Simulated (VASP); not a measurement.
# Er3Se (Pm-3n) in VASP: relaxation of cell and atoms with PBE

Aim: the relaxation of cell and atoms of Er3Se with PBE.

Program: VASP 6.6.1. These are calculated values, not measurements. Logs are shortened: lines on timing, memory, paths and dates and some standing lists are left out, and cuts for length are marked.

## Step 1: The cell of the first run

The structure is cubic, space group Pm-3n (No. 223). The conventional cell has a = 6.131 Å, b = 6.131 Å, c = 6.131 Å, α = 90.00°, β = 90.00°, γ = 90.00°. Er (site symmetry -4m2) has 10 Er at 3.07 to 3.75 Å and 4 Se at 3.43 Å within 4.0 Å. Within 4.5 Å of Se (site symmetry m-3) lie 12 Er at 3.43 Å.

The cell was built from a structure type or drawn by symmetry, and may not be a known phase.

## Step 2: Relaxation of cell and atoms, PBE

Input file INCAR:

```
PREC     = Accurate       # precision mode
ENCUT    = 500            # plane-wave cutoff, eV
EDIFF    = 1E-7           # SCF threshold, eV
ISMEAR   = 0              # smearing method
SIGMA    = 0.1            # smearing width, eV
LREAL    = False          # projectors in reciprocal space
LASPH    = True           # aspherical terms in the spheres
NELM     = 200            # most SCF steps
ALGO     = Normal         # electronic algorithm
ISIF     = 3              # what is computed and relaxed
LWAVE    = False          # write WAVECAR
LCHARG   = False          # write CHGCAR
GGA      = PE             # functional
IBRION   = 2              # ionic algorithm
NSW      = 100            # ionic steps
EDIFFG   = -0.01          # ionic threshold
GGA_COMPAT= False        
NELMIN   = 4            
LMAXMIX  = 6              # l up to which the mixer works
```

Input file KPOINTS:

```
regular mesh
0
Gamma
  6 6 6
```

Input file POSCAR:

```
Er3Se
1.0
    6.1305741400      0.0000000000      0.0000000000
    0.0000000000      6.1305741400      0.0000000000
    0.0000000000      0.0000000000      6.1305741400
Er Se
6 2
Direct
    0.2500000000      0.0000000000      0.5000000000
    0.5000000000      0.7500000000      0.0000000000
    0.7500000000      0.0000000000      0.5000000000
    0.5000000000      0.2500000000      0.0000000000
    0.0000000000      0.5000000000      0.7500000000
    0.0000000000      0.5000000000      0.2500000000
    0.0000000000      0.0000000000      0.0000000000
    0.5000000000      0.5000000000      0.5000000000
```

Potentials or basis: VASP PAW PBE potentials, release 64 (Er_3, Se), 4f in core.

On the command line:

```console
cat potpaw_PBE.64/Er_3/POTCAR potpaw_PBE.64/Se/POTCAR > POTCAR
mpirun -np 1 vasp_std > vasp.out
```

OUTCAR:

```text
PREC = Accurate
   ENCUT = 500
   EDIFF = 1E-7
   ISMEAR = 0
   LREAL = False
   LASPH = True
   NELM = 200
   ISIF = 3
   GGA = PE
   IBRION = 2
   NSW = 100
   EDIFFG = -0.01
   NELMIN = 4

 ion  position               nearest neighbor table
   1  0.250  0.000  0.500-   3 3.07   3 3.07   4 3.75   2 3.75   4 3.75   2 3.75   6 3.75   5 3.75
                             6 3.75   5 3.75
   2  0.500  0.750  0.000-   4 3.07   4 3.07   1 3.75   1 3.75   3 3.75   3 3.75   6 3.75   5 3.75
                             5 3.75   6 3.75
   3  0.750  0.000  0.500-   1 3.07   1 3.07   4 3.75   2 3.75   4 3.75   2 3.75   6 3.75   5 3.75
                             6 3.75   5 3.75
   4  0.500  0.250  0.000-   2 3.07   2 3.07   3 3.75   1 3.75   3 3.75   1 3.75   6 3.75   5 3.75
                             5 3.75   6 3.75
   5  0.000  0.500  0.750-   6 3.07   6 3.07   3 3.75   4 3.75   1 3.75   2 3.75   1 3.75   3 3.75
                             2 3.75   4 3.75
   6  0.000  0.500  0.250-   5 3.07   5 3.07   3 3.75   4 3.75   1 3.75   2 3.75   1 3.75   3 3.75
                             2 3.75   4 3.75
   7  0.000  0.000  0.000-
   8  0.500  0.500  0.500-

  LATTYP: Found a simple cubic cell.
 ALAT       =     6.1305741400

  Lattice vectors:

 A1 = (   6.1305741400,   0.0000000000,   0.0000000000)
 A2 = (   0.0000000000,   6.1305741400,   0.0000000000)
 A3 = (   0.0000000000,   0.0000000000,   6.1305741400)

Analysis of symmetry for initial positions (statically):
=====================================================================
 Subroutine PRICEL returns:
 Original cell was already a primitive cell.

 Routine SETGRP: Setting up the symmetry group for a
 simple cubic supercell.

 Subroutine GETGRP returns: Found 48 space group operations
 (whereof 24 operations were pure point group operations)
 out of a pool of 48 trial point group operations.

The static configuration has the point symmetry T_h .
 The point group associated with its full space group is O_h .

Analysis of symmetry for dynamics (positions and initial velocities):
=====================================================================
 Subroutine PRICEL returns:
 Original cell was already a primitive cell.

 Routine SETGRP: Setting up the symmetry group for a
 simple cubic supercell.

 Subroutine GETGRP returns: Found 48 space group operations
 (whereof 24 operations were pure point group operations)
 out of a pool of 48 trial point group operations.

The dynamic configuration has the point symmetry T_h .
 The point group associated with its full space group is O_h .

 Subroutine INISYM returns: Found 48 space group operations
 (whereof 24 operations are pure point group operations),
 and found     1 'primitive' translations

----------------------------------------------------------------------------------------

                                     Primitive cell

  volume of cell :     230.4111

  direct lattice vectors                    reciprocal lattice vectors
     6.130574140  0.000000000  0.000000000     0.163116859  0.000000000  0.000000000
     0.000000000  6.130574140  0.000000000     0.000000000  0.163116859  0.000000000
     0.000000000  0.000000000  6.130574140     0.000000000  0.000000000  0.163116859

  length of vectors
     6.130574140  6.130574140  6.130574140     0.163116859  0.163116859  0.163116859

  position of ions in fractional coordinates (direct lattice)
     0.250000000  0.000000000  0.500000000
     0.500000000  0.750000000  0.000000000
     0.750000000  0.000000000  0.500000000
     0.500000000  0.250000000  0.000000000
     0.000000000  0.500000000  0.750000000
     0.000000000  0.500000000  0.250000000
     0.000000000  0.000000000  0.000000000
     0.500000000  0.500000000  0.500000000

  ion indices of the primitive-cell ions
   primitive index   ion index
                 1           1
                 2           2
                 3           3
                 4           4
                 5           5
                 6           6
                 7           7
                 8           8

----------------------------------------------------------------------------------------

 KPOINTS: regular mesh

Automatic generation of k-mesh.
 Grid dimensions read from file:
 generate k-points for:    6    6    6

 Generating k-lattice:

  Cartesian coordinates                     Fractional coordinates (reciprocal lattice)
     0.027186143  0.000000000  0.000000000     0.166666667  0.000000000  0.000000000
     0.000000000  0.027186143  0.000000000     0.000000000  0.166666667  0.000000000
     0.000000000  0.000000000  0.027186143     0.000000000  0.000000000  0.166666667

  Length of vectors
     0.027186143  0.027186143  0.027186143

  Shift w.r.t. Gamma in fractional coordinates (k-lattice)
     0.000000000  0.000000000  0.000000000

 Subroutine IBZKPT returns following result:
 ===========================================

 Found     20 irreducible k-points:

 Following reciprocal coordinates:
            Coordinates               Weight
  0.000000  0.000000  0.000000      1.000000
  0.166667  0.000000  0.000000      6.000000
  0.333333  0.000000  0.000000      6.000000
  0.500000  0.000000  0.000000      3.000000
  0.166667  0.166667  0.000000     12.000000
  0.333333  0.166667  0.000000     24.000000
[... 12 lines left out ...]
  0.500000  0.500000  0.333333      6.000000
  0.500000  0.500000  0.500000      1.000000
   k-points           NKPTS =     20   k-points in BZ     NKDIM =     20   number of bands    NBANDS=     39
   number of dos      NEDOS =    301   number of ions     NIONS =      8
   total plane-waves  NPLWV = 110592
   dimension x,y,z NGX =    48 NGY =   48 NGZ =   48
   dimension x,y,z NGXF=    96 NGYF=   96 NGZF=   96
   ions per type =               6   2
   NGX,Y,Z   is equivalent  to a cutoff of  13.02, 13.02, 13.02 a.u.
   NGXF,Y,Z  is equivalent  to a cutoff of  26.03, 26.03, 26.03 a.u.
 SYSTEM =  unknown system
   PREC   = accura    normal or accurate (medium, high low for compatibility)
   ISTART =      0    job   : 0-new  1-cont  2-samecut
   ICHARG =      2    charge: 1-file 2-atom 10-const
   ISPIN  =      1    spin polarized calculation?
   LNONCOLLINEAR =      F non collinear calculations
   LSORBIT =      F    spin-orbit coupling
   LASPH  =      T    aspherical Exc in radial PAW
   ENCUT  =  500.0 eV  36.75 Ry    6.06 a.u.  11.18 11.18 11.18*2*pi/ulx,y,z
   NELM   =    200;   NELMIN=  4; NELMDL= -5     # of ELM steps
   EDIFF  = 0.1E-06   stopping-criterion for ELM
   LREAL  =      F    real-space projection
   EDIFFG = -.1E-01   stopping-criterion for IOM
   NSW    =    100    number of steps for IOM
   IBRION =      2    ionic relax: 0-MD 1-quasi-New 2-CG
   NFREE  =      1    steps in history (QN), initial steepest desc. (CG)
   ISIF   =      3    stress and relaxation
   ISYM   =      2    0-nonsym 1-usesym 2-fastsym
   POTIM  = 0.5000    time-step for ionic-motion
   TEBEG  =    0.0;   TEEND  =   0.0 temperature during run
   PSTRESS=    0.0 pullay stress
   NELECT =      66.0000    total number of electrons
   NUPDOWN=      -1.0000    fix difference up-down
   EMIN   =  10.00;   EMAX   =-10.00  energy-range for DOS
   EFERMI =   0.00;   METHOD = LEGACY
   ISMEAR =     0;   SIGMA  =   0.10  broadening in eV -4-tet -1-fermi 0-gaus
   EFERMI_NEDOS =   21; number of points for ismear=-14 and -15
   IALGO  =     38    algorithm
   IMIX   =      4    mixing-type and parameters
     AMIX     =   0.40;   BMIX     =  1.00
     AMIX_MAG =   1.60;   BMIX_MAG =  1.00
  volume/ion in A,a.u.               =      28.80       194.36
  Fermi-wavevector in a.u.,A,eV,Ry     =   1.079166  2.039328 15.845340  1.164600
  Thomas-Fermi vector in A             =   2.215124
   LORBIT       =      0    0 simple, 1 ext, 2 COOP (PROOUT), +10 PAW based schemes
   GGA     = PE    functional components
   LHFCALC =     F    Hartree Fock is set to
   AEXX    =    0.0000 exact exchange contribution
   IVDW    =     0    specifies the selected vdW correction
   LEPSILON=     F    determine dielectric tensor
   LRPA    =     F    only Hartree local field effects (RPA)
 conjugate gradient relaxation of ions
 non-spin polarized calculation
 Gauss-broadening in eV      SIGMA  =   0.10
  energy-cutoff  :      500.00
  volume of cell :      230.41
 maximum number of plane-waves:      5904
 NGX is ok and might be reduce to    48
   NGX = 23   NGY = 23   NGZ = 23

--------------------------------------- Ionic step        1  -------------------------------------------

 number of electron      66.0000008 magnetization

 Free energy of the ion-electron system (eV)
  ---------------------------------------------------
  ext. energy  EPLUGINS =         0.00000000
  ---------------------------------------------------
  free energy    TOTEN  =       -36.79926784 eV

  energy without entropy =      -36.76766164  energy(sigma->0) =      -36.78346474

 E-fermi :   3.6779     XC(G=0):  -9.8281

 val. band max:        3.6625591754   @ k =   0.3333   0.0000   0.0000
 cond. band min:       3.6908253585   @ k =   0.1667   0.1667   0.1667
 fundamental gap:      0.0282661831
 Fermi energy:         3.6779126714

 k-point     1 :       0.0000    0.0000    0.0000
  band No.  band energies     occupation
      1     -21.9724      2.00000
      2     -21.9724      2.00000
      3     -21.8920      2.00000
      4     -21.5906      2.00000
      5     -21.5906      2.00000
      6     -21.5906      2.00000
[... 910 lines left out ...]
  energy  without entropy=      -36.9276742667  energy(sigma->0) =      -36.94385945

--------------------------------------- Ionic step        3  -------------------------------------------

 number of electron      65.9999989 magnetization

 Free energy of the ion-electron system (eV)
  ---------------------------------------------------
  ext. energy  EPLUGINS =         0.00000000
  ---------------------------------------------------
  free energy    TOTEN  =       -36.96271598 eV

  energy without entropy =      -36.93044718  energy(sigma->0) =      -36.94658158

 E-fermi :   4.0957     XC(G=0): -10.1360

 val. band max:        4.0843137741   @ k =   0.1667   0.1667   0.1667
 cond. band min:       4.1002120097   @ k =   0.5000   0.3333   0.1667
 fundamental gap:      0.0158982356
 Fermi energy:         4.0957134494

 k-point     1 :       0.0000    0.0000    0.0000
  band No.  band energies     occupation
      1     -21.4915      2.00000
      2     -21.4915      2.00000
      3     -21.3890      2.00000
      4     -21.0062      2.00000
      5     -21.0062      2.00000
      6     -21.0062      2.00000
[... 864 lines left out ...]
  FREE ENERGIE OF THE ION-ELECTRON SYSTEM (eV)
  ---------------------------------------------------
  free  energy   TOTEN  =       -36.9627159816 eV

  energy  without entropy=      -36.9304471771  energy(sigma->0) =      -36.94658158

 reached required accuracy - stopping structural energy minimisation
```

Run time: 6.3 min. Hardware: 1 thread of AMD EPYC 9R45 (Zen 5), shared host; peak memory 0.39 GiB.

Results:

```yaml
Free_energy: -36.9627 eV
Relaxed_volume: 26.79 Å³/atom
Relaxed_cell: a = 5.984 Å, b = 5.984 Å, c = 5.984 Å, α = 90.00°, β = 90.00°, γ = 90.00°
Space_group_after_relaxing_to_0.1_Å: Pm-3n (No. 223)
Energy_gained_by_relaxing: 20.4 meV/atom
Ionic_steps: 3
Pressure_after_relaxing: 0.0 GPa
Band_gap_on_the_k_mesh: zero (bands 33 and 34 overlap by 1.21 eV)
```

The path:
| step | energy change (eV) | largest force (eV/Å) | pressure (GPa) | volume (Å³) |
| --- | --- | --- | --- | --- |
| 1 | 0.0000 | 0.0000 | -3.08 | 230.41 |
| 2 | -0.1608 | 0.0000 | 0.45 | 212.41 |
| 3 | -0.1634 | 0.0000 | 0.01 | 214.31 |

Final structure:
```
Er Se
1.0
     5.98435    0.00000    0.00000
     0.00000    5.98435    0.00000
     0.00000    0.00000    5.98435
Er Se
6 2
Direct
  0.25000 0.00000 0.50000
  0.50000 0.75000 0.00000
  0.75000 0.00000 0.50000
  0.50000 0.25000 0.00000
  0.00000 0.50000 0.75000
  0.00000 0.50000 0.25000
  0.00000 0.00000 0.00000
  0.50000 0.50000 0.50000
```

Levels at points of the mesh, in eV from the Fermi level:
```tsv
k point	band 30	band 31	band 32	band 33	band 34	band 35	band 36	band 37
(0.00, 0.00, 0.00)	-0.97	-0.97	-0.97	0.01	0.11	0.32	0.32	0.32
(0.50, 0.00, 0.00)	-0.95	-0.77	-0.77	-0.19	-0.19	0.07	0.07	0.28
(0.50, 0.50, 0.00)	-0.80	-0.56	0.07	0.12	0.68	0.68	0.81	1.14
(0.50, 0.50, 0.50)	-0.90	-0.90	-0.90	1.02	1.02	1.02	1.02	1.02
```

Caveat: spin-orbit coupling is left out, which moves the levels of the heavy elements; the 4f electrons are frozen in the core, so they carry no moment and show no levels; the run has no spin polarisation.
